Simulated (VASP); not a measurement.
## K: relaxation of cell and atoms with PBEsol

Crystal: K.

```xyz
1
Lattice="-2.6125 2.6125 2.6125 2.6125 -2.6125 2.6125 2.6125 2.6125 -2.6125" Properties=species:S:1:pos:R:3 pbc="T T T"
K     0.0000    0.0000    0.0000
```

```yaml
Program: VASP 6.6.1
Task: relaxation of cell and atoms
Functional: PBEsol
Potentials_or_basis: VASP PAW PBE potentials, release 64 (K_sv)
Cutoff: 600 eV
k_mesh: 14 × 14 × 14
Occupations: fermi-dirac, width 0.1 eV
Spin: no spin polarisation
Dipole_correction: no
Further_INCAR_settings: ALGO = Normal; EDIFF = 1e-06; IBRION = 2; EDIFFG = -0.002; NSW = 100; ISIF = 3
```

```json
{
 "Relaxed volume": "71.16 Å³/atom",
 "Relaxed cell": "a = 4.521 Å, b = 4.521 Å, c = 4.521 Å, α = 109.47°, β = 109.47°, γ = 109.47°",
 "Space group after relaxing (to 0.1 Å)": "Im-3m (No. 229)",
 "Energy gained by relaxing": "0.0 meV/atom",
 "Ionic steps": "3",
 "Pressure after relaxing": "0.0 GPa",
 "Band gap on the k mesh": "zero (an odd number of electrons rules out a gap without spin polarisation)"
}
```

Final structure:
```
CELL_PARAMETERS angstrom
-2.61048 2.61048 2.61048
2.61048 -2.61048 2.61048
2.61048 2.61048 -2.61048
ATOMIC_POSITIONS crystal
K 0.00000 0.00000 0.00000
```

Levels at points of the mesh, in eV from the Fermi level:
| k point | band 2 | band 3 | band 4 | band 5 | band 6 | band 7 |
| --- | --- | --- | --- | --- | --- | --- |
| (0.00, 0.00, 0.00) | -15.48 | -15.48 | -15.48 | -2.21 | 4.33 | 4.33 |
| (0.50, 0.00, 0.00) | -15.56 | -15.51 | -15.48 | 0.44 | 0.70 | 3.17 |
| (0.50, 0.50, 0.50) | -15.53 | -15.53 | -15.53 | 1.66 | 1.66 | 3.56 |

It took 110 s on 1 thread of Intel(R) Xeon(R) Platinum 8375C CPU @ 2.90GHz (Ice Lake), with other jobs on the host, peak memory 0.25 GiB.

Caveat: the PAW data sets were made with another functional, which shifts forces and pressure a little.
